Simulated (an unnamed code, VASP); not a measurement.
LiF: VASP beside the unnamed code

File INCAR:

```
SYSTEM = LiF
ALGO = Normal
DIPOL = 0.5 0.5 0.500
EDIFF = 1E-7
EDIFFG = -0.03
ENCUT = 650
GGA = PE
GGA_COMPAT = .False.
IBRION = 2
IDIPOL = 3
ISIF = 2
ISMEAR = -1
LASPH = .True.
LCHARG = .False.
LDIPOL = .True.
LREAL = .False.
LWAVE = .False.
NELM = 120
NELMDL = -8
NELMIN = 4
NSW = 50
PREC = Accurate
SIGMA = 0.1
```

KPOINTS

```
k-points
0
Gamma
  6 6 1
  0 0 0
```

POSCAR

```
LiF
1.0
    2.8482261146      0.0000000000      0.0000000000
    1.4241130573      2.4666361710      0.0000000000
    0.0000000000      0.0000000000     20.1394840950
Li F
4 4
Direct
    0.0000000000      0.0000000000      0.2979222294
    0.3333333333      0.3333333333      0.4133952412
    0.6666666667      0.6666666667      0.5288682529
    0.0000000000      0.0000000000      0.6443412647
    0.6666666667      0.6666666667      0.3556587353
    0.0000000000      1.0000000000      0.4711317471
    0.3333333333      0.3333333333      0.5866047588
    0.6666666667      0.6666666667      0.7020777706
```

Input for the unnamed code:

```yaml
crystal:
  lattice:
    - [2.848226114619413, 0.0, 0.0]
    - [1.4241130573097065, 2.46663617098266, 0.0]
    - [0.0, 0.0, 20.139484095035343]
  atoms:
    - { symbol: Li, position: [0.0, 0.0, 0.297922229372255] }
    - { symbol: F, position: [0.6666666666666667, 0.6666666666666667, 0.3556587352658964] }
    - { symbol: Li, position: [0.3333333333333335, 0.3333333333333333, 0.41339524115953785] }
    - { symbol: F, position: [4.798137487967346e-16, 0.9999999999999998, 0.4711317470531793] }
    - { symbol: Li, position: [0.666666666666667, 0.6666666666666666, 0.5288682529468207] }
    - { symbol: F, position: [0.33333333333333387, 0.3333333333333335, 0.5866047588404621] }
    - { symbol: Li, position: [4.440892098500626e-16, 2.220446049250313e-16, 0.6443412647341037] }
    - { symbol: F, position: [0.6666666666666674, 0.6666666666666667, 0.702077770627745] }
kpoints:
  mp_grid:
    grid: [6, 6, 1]
hamiltonian:
  xc: pbe
efield:
  axis: 3
  dipole_correction: true
scf:
  occupations:
    method: fermi_dirac
    width: 0.1
relax:
  f_tol: 0.03
  max_steps: 30
```

Alike in both runs: task relaxation of the atoms; functional PBE; k mesh 6 × 6 × 1; occupations fermi-dirac, width 0.1 eV; no spin polarisation.

```csv
,VASP,unnamed code
version,VASP 6.6.1,unnamed code
potentials or method,"VASP PAW PBE potentials, release 64 (Li_sv, F), cutoff 650 eV","plane waves, PAW"
valence electrons in the cell,40,40
```

```csv
,VASP,unnamed code,unnamed code less VASP
"gap on the k mesh at the Fermi level, each at its own relaxed structure (eV)",6.76,6.83,+0.073
```

The unnamed code's warnings: vacuum density over bound.

The k mesh is coarse, so the values compare programs but aren't converged.

Wall times: unnamed code, 26 s on one thread of Arm Neoverse V2. The times give a sense of scale, and aren't a controlled comparison. The hosts were shared, so the times are rough. The unnamed code was a development build.
